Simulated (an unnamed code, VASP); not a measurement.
Two plane-wave programs on AsP2

File INCAR:

```
SYSTEM = AsP2
PREC     = Accurate       ! precision mode
ENCUT    = 500            ! plane-wave cutoff, eV
EDIFF    = 1E-6           ! SCF threshold, eV
ISMEAR   = 0              ! smearing method
SIGMA    = 0.1            ! smearing width, eV
LREAL    = .FALSE.        ! projectors in reciprocal space
LASPH    = .TRUE.         ! aspherical terms in the spheres
NELM     = 120            ! most SCF steps
ALGO     = Normal         ! electronic algorithm
ISIF     = 2              ! what is computed and relaxed
LWAVE    = .FALSE.        ! write WAVECAR
LCHARG   = .FALSE.        ! write CHGCAR
GGA      = PE             ! functional
NBANDS   = 24             ! bands
GGA_COMPAT= .FALSE.
```

The input KPOINTS:

```
Automatic mesh
0
G
  4 4 4
  0 0 0
```

The input POSCAR:

```
AsP2
1.0
    0.0000000000      3.8200446736      3.8200446736
    3.8200446736      0.0000000000      3.8200446736
    3.8200446736      3.8200446736      0.0000000000
P As
4 2
Direct
    0.6250000000      0.6250000000      0.6250000000
    0.1250000000      0.6250000000      0.6250000000
    0.6250000000      0.6250000000      0.1250000000
    0.6250000000      0.1250000000      0.6250000000
    0.0000000000      0.0000000000      0.0000000000
    0.2500000000      0.2500000000      0.2500000000
```

Input for the unnamed code:

```yaml
crystal:
  lattice:
    - [0.0, 3.8200446736, 3.8200446736]
    - [3.8200446736, 0.0, 3.8200446736]
    - [3.8200446736, 3.8200446736, 0.0]
  atoms:
    - { symbol: P, position: [0.625, 0.625, 0.625] }
    - { symbol: P, position: [0.125, 0.625, 0.625] }
    - { symbol: P, position: [0.625, 0.625, 0.125] }
    - { symbol: P, position: [0.625, 0.125, 0.625] }
    - { symbol: As, position: [0.0, 0.0, 0.0] }
    - { symbol: As, position: [0.25, 0.25, 0.25] }
basis:
  ecutwfc: 420
kpoints:
  mp_grid: { grid: [4, 4, 4] }
hamiltonian:
  xc: pbe
scf:
  occupations: { method: gaussian, width: 0.1 }
  lower_state_search: "off"
output:
  forces: true
  stress: true
  eigenvalues: true
```

Alike in both runs: task single point; functional PBE; k mesh 4 × 4 × 4; occupations gaussian, width 0.1 eV; no spin polarisation.

|  | VASP | unnamed code |
| --- | --- | --- |
| version | VASP 6.6.1 | unnamed code |
| potentials or method | VASP PAW PBE potentials, release 64 (P, As) | scalar-relativistic, plane waves, PAW |
| plane-wave cutoff (eV) | 500 | 420 |
| valence electrons in the cell | 30 | 50 |

```csv
,VASP,unnamed code,unnamed code less VASP
gap on the k mesh at the Fermi level (eV),none,none,-
pressure (GPa),-8.7,-8.6,+0.07
```

A gap of «none» marks a metal or a gap that the smearing closes. The functional is the same, so the differences come from potentials, cutoffs and numerics. VASP's potentials hold 30 valence electrons a cell and the unnamed code's 50, so a difference there can come from the potentials and not from the codes.

Time and hardware:

- unnamed code: 1.2 s of wall time on 1 thread of an Intel Xeon 6975P-C (Granite Rapids), started by `dft run input.yaml --threads 1 --pin off --max-ram 2560MiB --backend cpu --events-out ev --progress --plain --runs-dir out`.

Each time is that of a single run on a shared host, so it is rough. A time includes anything else that the run computed. The unnamed code was a development build. These times show the scale of the cost.
